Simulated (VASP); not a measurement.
BiTe:

```xyz
4
Lattice="5.1660 0.0000 0.0000 0.0000 5.1660 0.0000 0.0000 0.0000 6.5096" Properties=species:S:1:pos:R:3 pbc="T T T"
Bi    2.5830    0.0000    1.5415
Bi    0.0000    2.5830    4.9681
Te    0.0000    0.0000    0.0000
Te    2.5830    2.5830    0.0000
```

| Quantity | Value |
| --- | --- |
| Program | VASP 6.6.1 |
| Task | relaxation of cell and atoms |
| Functional | PBE |
| Potentials or basis | VASP PAW PBE potentials, release 64 (Bi_d, Te) |
| Cutoff | 500 eV |
| k mesh | 8 × 8 × 6 |
| Occupations | gaussian, width 0.05 eV |
| Spin | no spin polarisation |

At the start: pressure 4.3 GPa; volume 43.43 Å³/atom.

Problem. How do energy, volume and symmetry change on relaxing?

Solution. Over 35 steps the energy falls by 290.8 meV/atom and the volume is 33.69 Å³/atom (-22.4 %); space group P4/nmm (No. 129, to 0.1 Å) before and after.

The path:
```csv
step,energy change (eV),largest force (eV/Å),pressure (GPa),volume (Å³)
1,0.0000,0.1321,4.29,173.73
2,-0.4597,1.1140,-2.12,203.98
3,-0.4898,0.9241,-1.13,197.05
4,-0.7087,0.6807,-1.02,193.38
5,-0.8899,0.2727,-1.06,187.29
6,-0.9135,0.0317,-1.07,184.06
7,-0.9119,0.3898,1.15,172.93
8,-0.9338,0.1650,-0.05,178.45
9,-0.9382,0.1601,-0.05,177.41
10,-0.9520,0.1488,-0.06,174.30
11,-0.9809,0.1301,-0.02,168.13
12,-1.0357,0.1237,0.28,155.94
13,-1.0891,0.4491,2.62,132.24
14,-1.0899,0.4480,2.62,132.15
15,-1.0923,0.4455,2.62,131.85
16,-1.0967,0.4356,2.61,131.27
17,-1.1029,0.4018,2.62,130.09
18,-1.1027,0.3649,2.70,127.74
19,-1.1042,0.3656,2.67,128.52
20,-1.1102,0.3468,2.51,128.90
21,-1.1261,0.2929,2.04,130.02
22,-1.1486,0.1932,1.15,132.28
23,-1.1582,0.0125,-0.46,136.87
24,-1.1601,0.0620,-0.03,135.56
25,-1.1601,0.0674,0.02,135.42
26,-1.1603,0.0658,0.02,135.41
27,-1.1609,0.0610,0.02,135.41
28,-1.1617,0.0512,0.04,135.41
29,-1.1621,0.0319,0.05,135.40
30,-1.1622,0.0371,0.05,135.40
31,-1.1623,0.0264,-0.02,135.55
32,-1.1623,0.0180,-0.08,135.66
33,-1.1624,0.0165,-0.08,135.58
34,-1.1627,0.0132,-0.07,135.31
35,-1.1631,0.0083,-0.04,134.78
```

Final structure:
```xyz
4
Lattice="5.6847 0.0000 0.0000 0.0000 5.6847 0.0000 0.0000 0.0000 4.1707" Properties=species:S:1:pos:R:3 pbc="T T T"
Bi    2.8423    0.0000    1.3578
Bi    5.6847    2.8423    2.8129
Te    0.0000    0.0000    0.0000
Te    2.8423    2.8423    0.0000
```

Caveat: the volume moved by over 15 % at a fixed basis, so the end points are rough.

Cost: the PBE cell relaxation behind this (4 atoms in its input) took 77 min (wall time) on one MPI rank of virtual AMD Turin. Command: `mpirun -np 1 vasp_std > vasp.out`. The host was shared with other jobs, which can slow a run.
